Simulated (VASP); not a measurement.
A run of VASP 6.6.1 is set up as follows.

INCAR

```
SYSTEM = BN
  PREC = Accurate
  ENCUT = 600
  EDIFF = 1E-6
  ISMEAR = 0
  SIGMA = 0.05
  LREAL = .False.
  LASPH = .True.
  NELM = 120
  ALGO = Normal
  ISIF = 2
  LWAVE = .False.
  LCHARG = .False.
  GGA = CA
  NBANDS = 11
  GGA_COMPAT = .False.
```

KPOINTS

```
Automatic mesh
0
Gamma
  12 12 12
  0 0 0
```

POSCAR

```
BN
1.0
    0.0000000000      1.7641209948      1.7641209948
    1.7641209948      0.0000000000      1.7641209948
    1.9148945359      1.9148945359     -0.1507735410
B N
1 1
Direct
    0.0000000000      0.0000000000      0.0000000000
    0.7500000000      0.7500000000      0.7500000000
```

Potentials or basis: VASP PAW LDA potentials, release 64 (B, N).

Run with:

```bash
$ cat potpaw_LDA.64/B/POTCAR potpaw_LDA.64/N/POTCAR > POTCAR
$ mpirun -np 1 vasp_std > vasp.out
```

(1) What does it give for the pressure?

(2) Predict the largest force.

(3) Estimate the band gap on the k mesh.

Answers

(1) -20.2 GPa.

(2) 0.690 eV/Å.

(3) 3.74 eV (least direct gap 4.87 eV).

Caveat: the cell stands under tension.

Time and hardware: the LDA single point behind this (2 atoms in its input) took 14 s (wall time) on one MPI rank of Intel Xeon Platinum 8375C (Ice Lake). The host was shared with other jobs.
